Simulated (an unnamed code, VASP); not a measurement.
B: VASP beside the unnamed code

The input INCAR:

```
SYSTEM = B
  ALGO = Normal
  EDIFF = 1E-7
  EDIFFG = -0.01
  ENCUT = 600
  GGA = PE
  IBRION = 2
  ISIF = 3
  ISMEAR = 0
  LASPH = .True.
  LCHARG = .False.
  LREAL = .False.
  LWAVE = .False.
  NELM = 80
  NSW = 100
  PREC = Accurate
  SIGMA = 0.1
```

KPOINTS

```
k-points
0
Gamma
  24 24 8
  0 0 0
```

Contents of POSCAR:

```
B
1.0
    2.1151824291      0.0000000000      0.0000000000
   -1.0575912146      1.8318017172      0.0000000000
    0.0000000000      0.0000000000      6.2092287249
B
4
Direct
    0.0000000000      0.0000000000      0.0000000000
    0.0000000000      0.0000000000      0.5000000000
    0.3333333333      0.6666666667      0.7500000000
    0.6666666667      0.3333333333      0.2500000000
```

Input for the unnamed code:

```yaml
crystal:
  lattice:
    - [2.1151824291, 0.0, 0.0]
    - [-1.0575912146, 1.8318017172, 0.0]
    - [0.0, 0.0, 6.2092287249]
  atoms:
    - { symbol: B, position: [0.0, 0.0, 0.0] }
    - { symbol: B, position: [0.0, 0.0, 0.5] }
    - { symbol: B, position: [0.3333333333, 0.6666666667, 0.75] }
    - { symbol: B, position: [0.6666666667, 0.3333333333, 0.25] }
basis:
  ecutwfc: 420
kpoints:
  mp_grid: { grid: [24, 24, 8] }
hamiltonian:
  xc: pbe
scf:
  occupations: { method: gaussian, width: 0.1 }
output:
  forces: true
  stress: true
  eigenvalues: true
relax:
  adjacent_minimum: "off"
  f_tol: 0.01
  max_steps: 80
  cell: { stress_tol: 0.05 }
```

Alike in both runs: task relaxation of cell and atoms; functional PBE; k mesh 24 × 24 × 8; occupations gaussian, width 0.1 eV; no spin polarisation.

```csv
,VASP,unnamed code
version,VASP 6.6.1,unnamed code
potentials or method,"VASP PAW PBE potentials, release 64 (B)","scalar-relativistic, plane waves, PAW"
plane-wave cutoff (eV),600,420
valence electrons in the cell,12,12
```

```tsv
	VASP	unnamed code	unnamed code less VASP
gap on the k mesh at the Fermi level, each at its own relaxed structure (eV)	none	none	-
relaxed volume (Å³/atom)	6.44	6.45	+0.009
relaxed length of the cell vector where the two differ most in proportion (Å)	2.333	2.334	+0.0016
```

A gap of «none» marks a metal or a gap that the smearing closes.
